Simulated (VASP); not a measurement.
Wanted: the native input for a VASP 6.6.1 run.

| Quantity | Value |
| --- | --- |
| Task | relaxation of shape and atoms at fixed volume |
| Functional | PBEsol |
| Potentials or basis | VASP PAW PBE potentials, release 64 (Ac, Ag, Ge_d) |
| Cutoff | 500 eV |
| k mesh | 8 × 8 × 8 |
| Occupations | gaussian, width 0.05 eV |
| Spin | no spin polarisation |
| Dipole correction | no |
| Further INCAR settings | ALGO = Normal; EDIFF = 1e-07; IBRION = 2; EDIFFG = -0.01; NSW = 60; ISIF = 4 |

The structure of AcAgGe lies in POSCAR:

```
AcAgGe
1.0
    4.5412442883      0.0000000000      0.0000000000
   -2.2706221442      3.9328329185      0.0000000000
    0.0000000000      0.0000000000      4.4358901979
Ac Ag Ge
1 1 1
Direct
    0.0000000000      0.0000000000      0.0000000000
    0.6666666667      0.3333333333      0.5000000000
    0.3333333333      0.6666666667      0.5000000000
```

One way to write it, as run:

INCAR

```
SYSTEM = AcAgGe
  ALGO = Normal
  EDIFF = 1E-7
  EDIFFG = -0.01
  ENCUT = 500
  GGA = PS
  GGA_COMPAT = .FALSE.
  IBRION = 2
  ISIF = 4
  ISMEAR = 0
  LASPH = .TRUE.
  LCHARG = .FALSE.
  LMAXMIX = 6
  LREAL = .FALSE.
  LWAVE = .FALSE.
  NELM = 200
  NELMIN = 4
  NSW = 60
  PREC = Accurate
  SIGMA = 0.05
```

KPOINTS

```
k-points
0
G
  8 8 8
  0 0 0
```

Potentials or basis: VASP PAW PBE potentials, release 64 (Ac, Ag, Ge_d).

Command:

```bash
$ cat potpaw_PBE.64/Ac/POTCAR potpaw_PBE.64/Ag/POTCAR potpaw_PBE.64/Ge_d/POTCAR > POTCAR
$ mpirun -np 1 vasp_std > vasp.out
```

It gave:

The energy gained by relaxing is 0.1 meV/atom, the ionic steps are 3 and the pressure after relaxing is -2.6 GPa. The band gap on the k mesh is zero (bands 18 and 19 overlap by 1.11 eV).

Caveat: the PAW data sets were made with another functional, which shifts forces and pressure a little; spin-orbit coupling is left out, which moves the levels of the heavy elements.

Run time: 4.5 min on 1 thread of Intel Xeon 8259CL, with other jobs on the host, peak memory 0.29 GiB.
